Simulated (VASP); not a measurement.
Write the native input for VASP 6.6.1 that does the following.

```
Task                   : single point
Functional             : PBEsol
Potentials or basis    : VASP PAW PBE potentials, release 64 (Bi_d, Au)
Cutoff                 : 520 eV
k mesh                 : 14 × 14 × 8
Occupations            : gaussian, width 0.1 eV
Spin                   : no spin polarisation
Dipole correction      : no
Further INCAR settings : ALGO = Normal; EDIFF = 1e-07; NBANDS = 20
```

The structure of BiAu lies in POSCAR:

```
BiAu
1.0
    2.1712818375     -2.1673933589      0.0003030553
    2.1712818375      2.1673933589      0.0003030553
   -0.1610321454      0.0000000000      5.5906418508
Bi Au
1 1
Direct
    0.0000000000      0.0000000000      0.5000000000
    0.0000000000      0.0000000000      0.0000000000
```

The input as run:

INCAR

```
SYSTEM = BiAu
PREC = Accurate
ENCUT = 520
EDIFF = 1E-7
ISMEAR = 0
SIGMA = 0.1
LREAL = .FALSE.
LASPH = .TRUE.
NELM = 100
ALGO = Normal
ISIF = 2
LWAVE = .FALSE.
LCHARG = .FALSE.
GGA = PS
NBANDS = 20
```

KPOINTS

```
regular mesh
0
G
  14 14 8
  0 0 0
```

Potentials or basis: VASP PAW PBE potentials, release 64 (Bi_d, Au).

Run with:

```sh
$ cat potpaw_PBE.64/Bi_d/POTCAR potpaw_PBE.64/Au/POTCAR > POTCAR
$ mpirun -np 1 vasp_std > vasp.out
```

Results of the run:

```json
{
 "Pressure": "-0.1 GPa",
 "Band gap on the k mesh": "zero (bands 13 and 14 overlap by 5.16 eV)"
}
```

Caveat: the PAW data sets were made with another functional, which shifts forces and pressure a little; spin-orbit coupling is left out, which moves the levels of the heavy elements.

It took 4.7 min on 1 thread of AMD EPYC 7R13 Processor (Zen 3) (shared host), peak memory 0.5 GiB.
